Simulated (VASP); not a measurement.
Set up this calculation in VASP 6.6.1, as the native input.

```yaml
Task: single point
Functional: LDA
Potentials_or_basis: VASP PAW LDA potentials, release 64 (Hf_pv, C)
Cutoff: 600 eV
k_mesh: 6 × 6 × 6
Occupations: methfessel-paxton, width 0.001 eV
Spin: no spin polarisation
Dipole_correction: no
Further_INCAR_settings: ALGO = Normal; EDIFF = 1e-06; NBANDS = 19
```

The structure of Hf2C lies in POSCAR:

```
Hf2C
1.0
    0.0000000000      2.7303190000      2.7303190000
    2.7303190000      0.0000000000      2.7303190000
    2.7303190000      2.7303190000      0.0000000000
Hf C
2 1
Direct
    0.2500000000      0.2500000000      0.2500000000
    0.7500000000      0.7500000000      0.7500000000
    0.0000000000      0.0000000000      0.0000000000
```

The input as run:

INCAR

```
SYSTEM = Hf2C
  PREC = Accurate
  ENCUT = 600
  EDIFF = 1E-6
  ISMEAR = 1
  SIGMA = 0.001
  LREAL = .FALSE.
  LASPH = .TRUE.
  NELM = 120
  ALGO = Normal
  ISIF = 2
  LWAVE = .FALSE.
  LCHARG = .FALSE.
  NBANDS = 19
  GGA_COMPAT = .FALSE.
```

KPOINTS

```
Automatic mesh
0
G
  6 6 6
  0 0 0
```

Potentials or basis: VASP PAW LDA potentials, release 64 (Hf_pv, C).

Command:

```console
$ cat potpaw_LDA.64/Hf_pv/POTCAR potpaw_LDA.64/C/POTCAR > POTCAR
$ mpirun -np 1 vasp_std > vasp.out
```

Results of the run:

| Item | Value |
| --- | --- |
| Pressure | 15.0 GPa |
| Band gap on the k mesh | zero (bands 12 and 13 overlap by 1.60 eV) |

Caveat: the cell stands under pressure; spin-orbit coupling is left out, which moves the levels of the heavy elements.

It used 11 s of CPU time on 1 thread of Intel Xeon 8481C, on a shared host.
